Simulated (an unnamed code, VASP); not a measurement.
**CdTe in VASP and in the unnamed code**

Contents of POSCAR:

```
CdTe
1.0
    0.0000000000      3.2799551162      3.2799551162
    3.2799551162      0.0000000000      3.2799551162
    3.2799551162      3.2799551162      0.0000000000
Cd Te
1 1
Direct
    0.0000000000      0.0000000000      0.0000000000
    0.2500000000      0.2500000000      0.2500000000
```

File INCAR.step1:

```
SYSTEM = CdTe
  ALGO = Normal
  EDIFF = 1E-4
  ENCUT = 520
  GGA = PE
  GGA_COMPAT = .FALSE.
  ISMEAR = -1
  LASPH = .TRUE.
  LCHARG = .FALSE.
  LREAL = .FALSE.
  LSORBIT = .TRUE.
  LWAVE = .TRUE.
  MAGMOM = 0 0 0 0 0 0
  NBANDS = 30
  NELM = 150
  PREC = Accurate
  SIGMA = 0.02
```

INCAR.step2

```
SYSTEM = CdTe
  ALGO = Normal
  EDIFF = 1E-6
  ENCUT = 520
  GGA_COMPAT = .FALSE.
  ISIF = 2
  ISMEAR = -1
  ISTART = 1
  LASPH = .TRUE.
  LCHARG = .FALSE.
  LMIXTAU = .TRUE.
  LORBIT = 11
  LORBMOM = .TRUE.
  LREAL = .FALSE.
  LSORBIT = .TRUE.
  LWAVE = .FALSE.
  MAGMOM = 0 0 0 0 0 0
  METAGGA = R2SCAN
  NBANDS = 30
  NELM = 150
  PREC = Accurate
  SIGMA = 0.02
```

Contents of KPOINTS:

```
k-points
0
G
  6 6 6
  0 0 0
```

Input for the unnamed code:

```yaml
crystal:
  lattice:
    - [0.0, 3.2799551162, 3.2799551162]
    - [3.2799551162, 0.0, 3.2799551162]
    - [3.2799551162, 3.2799551162, 0.0]
  atoms:
    - { symbol: Cd, position: [0.0, 0.0, 0.0] }
    - { symbol: Te, position: [0.25, 0.25, 0.25] }
kpoints:
  mp_grid: { grid: [6, 6, 6] }
  band_path:
    path:
      - [0.0, 0.0, 0.0]
      - [-0.5, -0.5, 0.0]
      - [-0.375, -0.375, 0.25]
      - [-0.375, 0.0, 0.375]
      - [0.0, 0.0, 0.5]
      - [-0.5, -0.25, 0.25]
    npoints: 1
hamiltonian:
  xc: r2scan
scf:
  occupations: { method: fermi_dirac, width: 0.02 }
  n_extra_bands: 8
magnetization:
  noncollinear: true
  spin_orbit: true
output:
  forces: true
  stress: true
  eigenvalues: true
```

Alike in both runs: task single point; functional r2SCAN; k mesh 6 × 6 × 6; occupations fermi-dirac, width 0.02 eV; non-collinear spin, spin-orbit coupling.

|  | VASP | unnamed code |
| --- | --- | --- |
| version | VASP 6.6.1 | unnamed code |
| potentials or method | VASP PAW PBE potentials, release 64 (Cd, Te) | plane waves, PAW |
| plane-wave cutoff (eV) | 520 | 500 |
| valence electrons in the cell | 18 | 36 |

The unnamed code gave:

| Item | Value |
| --- | --- |
| pressure (GPa) | 0.0 |

**Question.** Which values does VASP return?

**Answer.** Pressure (GPa): 0.1.

VASP's potentials were made for PBE, not for r2SCAN. VASP's potentials hold 18 valence electrons a cell and the unnamed code's 36, so a difference there can come from the potentials and not from the codes.

Time and hardware:

|  | VASP | unnamed code |
| --- | --- | --- |
| wall time | not given | 3.5 s |
| run on | 1 core | 2 threads |
| processor | Intel Xeon Platinum 8375C (Ice Lake) | AMD EPYC 7R13 (Zen 3) |
| GPUs | none | 1 NVIDIA H100 GPU |
| launch command | `mpirun -np 1 vasp_ncl > vasp.out` | not recorded |

Each time is that of a single run on a shared host, so it is rough. A time includes anything else that the run computed. The unnamed code was a development build.
